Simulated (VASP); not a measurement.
Wanted: the native input for a VASP 6.6.1 run.

- Task: single point
- Functional: PBE
- Dispersion: D3(BJ)
- Potentials or basis: VASP PAW PBE potentials, release 64 (P, Sb)
- Cutoff: 400 eV
- k mesh: 9 × 9 × 1
- Occupations: gaussian, width 0.02 eV
- Spin: no spin polarisation
- Dipole correction: yes
- Further INCAR settings: ALGO = Normal; EDIFF = 1e-06; NBANDS = 12; NELMDL = -8

The structure of SbP lies in POSCAR:

```
SbP
1.0
    3.7040000000      0.0000000000      0.0000000000
   -1.8520000000      3.2077580956      0.0000000000
    0.0000000000      0.0000000000     28.0000000000
P Sb
1 1
Direct
    0.3333333333      0.6666666667      0.5055178571
    0.6666666667      0.3333333333      0.4944821429
```

One way to write it, as run:

INCAR

```
PREC     = Accurate       # precision mode
ENCUT    = 400            # plane-wave cutoff, eV
EDIFF    = 1E-6           # SCF threshold, eV
ISMEAR   = 0              # smearing method
SIGMA    = 0.02           # smearing width, eV
LREAL    = False          # projectors in reciprocal space
LASPH    = True           # aspherical terms in the spheres
NELM     = 120            # most SCF steps
ALGO     = Normal         # electronic algorithm
ISIF     = 2              # what is computed and relaxed
LWAVE    = False          # write WAVECAR
LCHARG   = False          # write CHGCAR
LDIPOL   = True         
IDIPOL   = 3            
DIPOL    = 0.5 0.5 0.500
GGA      = PE             # functional
IVDW     = 12             # dispersion correction
NBANDS   = 12             # bands
GGA_COMPAT= False        
NELMDL   = -8
```

KPOINTS

```
Automatic mesh
0
Gamma
  9 9 1
```

Potentials or basis: VASP PAW PBE potentials, release 64 (P, Sb).

Launch:

```sh
$ cat potpaw_PBE.64/P/POTCAR potpaw_PBE.64/Sb/POTCAR > POTCAR
$ mpirun -np 1 vasp_std > vasp.out
```

It gave:

```
Largest force              : 3.177 eV/Å
Band gap on the k mesh     : zero (bands 5 and 6 overlap by 1.34 eV)
Dispersion energy per atom : -0.231 eV
```

Caveat: spin-orbit coupling is left out, which moves the levels of the heavy elements.

Wall time 49 s on 1 thread of Intel Xeon 8481C, with other jobs on the host, peak memory 0.32 GiB.
